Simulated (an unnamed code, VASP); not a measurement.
**AlGa3Sb4 in VASP and in the unnamed code**

Contents of INCAR:

```
SYSTEM = AlGa3Sb4
PREC     = Accurate       ! precision mode
ENCUT    = 600            ! plane-wave cutoff, eV
EDIFF    = 1E-6           ! SCF threshold, eV
ISMEAR   = 0              ! smearing method
SIGMA    = 0.1            ! smearing width, eV
LREAL    = .FALSE.        ! projectors in reciprocal space
LASPH    = .TRUE.         ! aspherical terms in the spheres
NELM     = 80             ! most SCF steps
ALGO     = Normal         ! electronic algorithm
ISIF     = 3              ! what is computed and relaxed
LWAVE    = .FALSE.        ! write WAVECAR
LCHARG   = .FALSE.        ! write CHGCAR
GGA      = PE             ! functional
IBRION   = 2              ! ionic algorithm
NSW      = 100            ! ionic steps
EDIFFG   = -0.01          ! ionic threshold
```

Contents of KPOINTS:

```
Automatic mesh
0
G
  8 8 4
  0 0 0
```

Contents of POSCAR:

```
AlGa3Sb4
1.0
    4.4342915346      0.0000000000      0.0000000000
    0.0000000000      4.4342915346      0.0000000000
    0.0000000000      0.0000000000     12.2609524928
Al Ga Sb
1 3 4
Direct
    0.0000000000      0.0000000000      0.5000000000
    0.0000000000      0.0000000000      0.0000000000
    0.5000000000      0.5000000000      0.2496197228
    0.5000000000      0.5000000000      0.7503802772
    0.5000000000      0.0000000000      0.1248061370
    0.0000000000      0.5000000000      0.3749054645
    0.5000000000      0.0000000000      0.6250945355
    0.0000000000      0.5000000000      0.8751938630
```

Input for the unnamed code:

```yaml
crystal:
  lattice:
    - [4.4342915346, 0.0, 0.0]
    - [0.0, 4.4342915346, 0.0]
    - [0.0, 0.0, 12.2609524928]
  atoms:
    - { symbol: Al, position: [0.0, 0.0, 0.5] }
    - { symbol: Ga, position: [0.0, 0.0, 0.0] }
    - { symbol: Ga, position: [0.5, 0.5, 0.2496197228] }
    - { symbol: Ga, position: [0.5, 0.5, 0.7503802772] }
    - { symbol: Sb, position: [0.5, 0.0, 0.124806137] }
    - { symbol: Sb, position: [0.0, 0.5, 0.3749054645] }
    - { symbol: Sb, position: [0.5, 0.0, 0.6250945355] }
    - { symbol: Sb, position: [0.0, 0.5, 0.875193863] }
basis:
  ecutwfc: 420
kpoints:
  mp_grid: { grid: [8, 8, 4] }
hamiltonian:
  xc: pbe
scf:
  occupations: { method: gaussian, width: 0.1 }
output:
  forces: true
  stress: true
  eigenvalues: true
relax:
  adjacent_minimum: "off"
  f_tol: 0.01
  max_steps: 80
  cell: { stress_tol: 0.05 }
```

Alike in both runs: task relaxation of cell and atoms; functional PBE; k mesh 8 × 8 × 4; occupations gaussian, width 0.1 eV; no spin polarisation.

|  | VASP | unnamed code |
| --- | --- | --- |
| version | VASP 6.6.1 | unnamed code |
| potentials or method | VASP PAW PBE potentials, release 64 (Al, Ga_d, Sb) | scalar-relativistic, plane waves, PAW |
| plane-wave cutoff (eV) | 600 | 420 |
| valence electrons in the cell | 62 | 102 |

The unnamed code gave:

```
relaxed volume (Å³/atom)                                                      : 30.04
relaxed length of the cell vector where the two differ most in proportion (Å) : 12.421
```

Problem. Estimate VASP's values.

Solution. Relaxed volume (Å³/atom): 30.08; relaxed length of the cell vector where the two differ most in proportion (Å): 12.432.

VASP's potentials hold 62 valence electrons a cell and the unnamed code's 102, so a difference there can come from the potentials and not from the codes.

Neither program's run includes spin-orbit coupling.

Run times:

- unnamed code: 165 s of wall time on 1 thread of an Intel Xeon 6975P-C (Granite Rapids), started by `dft run input.yaml --threads 1 --pin off --max-ram 2560MiB --backend cpu --events-out ev --progress --plain --runs-dir out`.

Each time is that of a single run on a shared host, so it is rough. The unnamed code's time covers its whole relaxation, of 5 steps. The unnamed code was a development build. These times show the scale of the cost.
